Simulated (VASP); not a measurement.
## Si7Ni8: single point with PBE

Si7Ni8:

```
Si Ni
1.0
    -6.09122    0.02912    0.01565
    -3.04907    3.08139   -4.77725
    -3.01802   -3.07216   -4.79101
Si Ni
7 8
Direct
  0.69956 0.35778 0.79746
  0.14491 0.32020 0.83380
  0.66311 0.80234 0.35276
  0.18421 0.84224 0.31301
  0.56064 0.40734 0.43126
  0.06574 0.90248 0.93576
  0.58820 0.93297 0.90962
  0.42924 0.58919 0.06779
  0.90747 0.55955 0.10318
  0.39553 0.07181 0.59005
  0.93525 0.10663 0.56201
  0.84060 0.70220 0.65800
  0.30451 0.65502 0.68733
  0.80983 0.15064 0.19199
  0.35662 0.18528 0.14008
```

This cell differs from its parent crystal: atoms taken out.

| Property | Result |
| --- | --- |
| Program | VASP 6.6.1 |
| Task | single point |
| Functional | PBE |
| Potentials or basis | VASP PAW PBE potentials, release 64 (Si, Ni) |
| Cutoff | 520 eV |
| k mesh | 7 × 7 × 7 |
| Occupations | gaussian, width 0.1 eV |
| Spin | no spin polarisation |

```yaml
Pressure: 0.2 GPa
Largest_force: 0.084 eV/Å
Band_gap_on_the_k_mesh: zero (bands 54 and 55 overlap by 0.79 eV)
```

Forces in eV/Å, atoms in the order of the input:
```
Si   0.040 -0.043  0.054
Si  -0.050 -0.045  0.025
Si   0.038  0.062  0.042
Si  -0.044  0.050 -0.003
Si   0.010 -0.004 -0.034
Si   0.004 -0.012 -0.050
Si  -0.031  0.024 -0.062
Ni   0.006  0.001  0.019
Ni  -0.004  0.015  0.026
Ni  -0.005 -0.008  0.028
Ni  -0.005  0.014  0.034
Ni   0.033 -0.017 -0.007
Ni   0.007  0.036 -0.032
Ni  -0.043 -0.014 -0.033
Ni   0.043 -0.059 -0.008
```

Stress tensor (GPa, compression positive):
```
 0.40  0.01 -0.01
 0.01 -0.10  0.01
-0.01  0.01  0.15
```

Levels at points of the mesh, in eV from the Fermi level:
```
           k point  band 51  band 52  band 53  band 54  band 55  band 56  band 57  band 58
(0.00, 0.00, 0.00)    -1.05    -0.96    -0.86    -0.83    -0.65     1.61     1.80     2.24
```

Wall time 2.4 h on 1 thread of Oxide Virtual Turin-like Processor (shared host), peak memory 1.1 GiB.

Caveat: the cell differs from its parent crystal (atoms taken out). Spin polarisation is off, so any magnetic state and its effect on volume and gap are missing.
